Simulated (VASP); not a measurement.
Set up this calculation in VASP 6.6.1, as the native input.

```
Task                   : single point
Functional             : PBE
Potentials or basis    : VASP PAW PBE potentials, release 64 (B, As)
Cutoff                 : 520 eV
k mesh                 : 6 × 6 × 6
Occupations            : gaussian, width 0.01 eV
Spin                   : no spin polarisation
Dipole correction      : no
Further INCAR settings : ALGO = Normal; EDIFF = 1e-06; NBANDS = 11
```

The structure of BAs lies in POSCAR:

```
BAs
1.0
   -0.0159457840      2.3759218234      2.3759218234
    2.3759218234     -0.0159457840      2.3759218234
    2.3759218234      2.3759218234     -0.0159457840
B As
1 1
Direct
   -0.0002922511     -0.0002922511     -0.0002922511
    0.2502922511      0.2502922511      0.2502922511
```

This cell differs from its parent crystal: strain along [111] -1.0%.

The input as run:

INCAR

```
SYSTEM = BAs
PREC = Accurate
ENCUT = 520
EDIFF = 1E-6
ISMEAR = 0
SIGMA = 0.01
LREAL = .FALSE.
LASPH = .TRUE.
NELM = 100
ALGO = Normal
ISIF = 2
LWAVE = .FALSE.
LCHARG = .FALSE.
GGA = PE
NBANDS = 11
```

KPOINTS

```
regular mesh
0
G
  6 6 6
  0 0 0
```

Potentials or basis: VASP PAW PBE potentials, release 64 (B, As).

Run with:

```sh
$ cat potpaw_PBE.64/B/POTCAR potpaw_PBE.64/As/POTCAR > POTCAR
$ mpirun -np 1 vasp_std > vasp.out
```

It gave:

| Item | Value |
| --- | --- |
| Pressure | 4.3 GPa |
| Largest force | 0.011 eV/Å |
| Band gap on the k mesh | 1.22 eV (least direct gap 3.18 eV) |

Caveat: the cell differs from its parent crystal (strain along [111] -1.0%); the cell stands under pressure.

Wall time 12 s on 1 thread of Intel(R) Xeon(R) Platinum 8488C (Sapphire Rapids) (shared host), peak memory 0.15 GiB.
